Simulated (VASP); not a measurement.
## Fe: single point with PBEsol

Fe:

```xyz
2
Lattice="2.8605 0.0000 0.0000 0.0000 2.8605 0.0000 0.0000 0.0000 2.8605" Properties=species:S:1:pos:R:3 pbc="T T T"
Fe    0.0000    0.0000    0.0000
Fe    1.4302    1.4302    1.4302
```

```
Program                : VASP 6.6.1
Task                   : single point
Functional             : PBEsol
Potentials or basis    : VASP PAW PBE potentials, release 64 (Fe)
Cutoff                 : 600 eV
k mesh                 : 11 × 11 × 11
Occupations            : gaussian, width 0.1 eV
Spin                   : collinear spin, ferromagnetic start
Starting moments       : [4.0, 4.0] μB
Dipole correction      : no
Further INCAR settings : ALGO = Normal; EDIFF = 1e-06; NBANDS = 19
```

The pressure is -14.4 GPa. The net moment is 4.47 μB per cell and the site moments are Fe +2.23 μB. The valence electrons inside the program's atomic spheres are Fe 7.21.

Levels at points of the mesh, in eV from the Fermi level:
Spin up:
```
           k point  band 6  band 7  band 8  band 9  band 10  band 11  band 12  band 13  band 14  band 15
(0.00, 0.00, 0.00)   -2.23   -1.03   -1.03    0.10     0.10     0.10     9.66     9.66     9.66    15.33
```
Spin down:
```tsv
k point	band 3	band 4	band 5	band 6	band 7	band 8	band 9	band 10
(0.00, 0.00, 0.00)	-2.84	-0.26	-0.26	-0.26	1.65	1.65	2.34	2.34
```

It took 37 s on 1 thread of Intel(R) Xeon(R) Processor (Emerald Rapids) (shared host), peak memory 0.17 GiB.

Caveat: the cell stands under tension; the PAW data sets were made with another functional, which shifts forces and pressure a little.
